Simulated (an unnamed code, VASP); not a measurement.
## One calculation of Sr2Cd2SiGeS8, two programs

```xyz
14
Lattice="10.2821 0.0000 0.0000 0.0000 5.0775 3.1850 0.0000 -5.0775 3.1850" Properties=species:S:1:pos:R:3 pbc="T T T"
Sr    0.0000    0.0000    0.0115
Sr    5.1410    0.0000    0.0115
Cd    7.7116   -1.6999    2.8118
Cd    2.5705    1.6999    2.8118
Si    7.7116    2.2106    3.1143
Ge    2.5705   -2.2106    3.1143
S     4.2985   -2.2795    4.3873
S     5.9836    2.2795    4.3873
S     0.8426   -2.2795    4.3873
S     9.4395    2.2795    4.3873
S     7.7116   -1.0189    5.1809
S     2.5705    1.0189    5.1809
S     7.7116    0.6740    1.6509
S     2.5705   -0.6740    1.6509
```

Alike in both runs: task relaxation of the atoms; functional PBE; k mesh 3 × 5 × 5; occupations fermi-dirac, width 0.02 eV; no spin polarisation.

|  | VASP | unnamed code |
| --- | --- | --- |
| version | VASP 6.6.1 | unnamed code |
| potentials or method | VASP PAW PBE potentials, release 64 (Sr_sv, Cd, Si, Ge_d, S) | plane-wave PAW, scalar-relativistic |
| plane-wave cutoff (eV) | 520 | 420 |
| valence electrons in the cell | 110 | 126 |

|  | VASP | unnamed code | unnamed code less VASP |
| --- | --- | --- | --- |
| gap on the k mesh at the Fermi level, each at its own relaxed structure (eV) | 2.67 | 2.65 | -0.020 |

VASP's potentials hold 110 valence electrons a cell and the unnamed code's 126, so a difference there can come from the potentials and not from the codes. The unnamed code's warnings: stress scf threshold loose.

Run times:

- unnamed code: 5.4 min of wall time on 1 thread of an Arm Neoverse V2, started by `dft run input.yaml --threads 1 --pin off --max-ram 3072MiB --backend cpu --events-out ev --progress --plain --runs-dir out`.

Each time is that of a single run on a host shared with other jobs, which can slow it. The unnamed code's time covers its whole relaxation, of 5 steps. The unnamed code was a development build. These times show the scale of the cost.
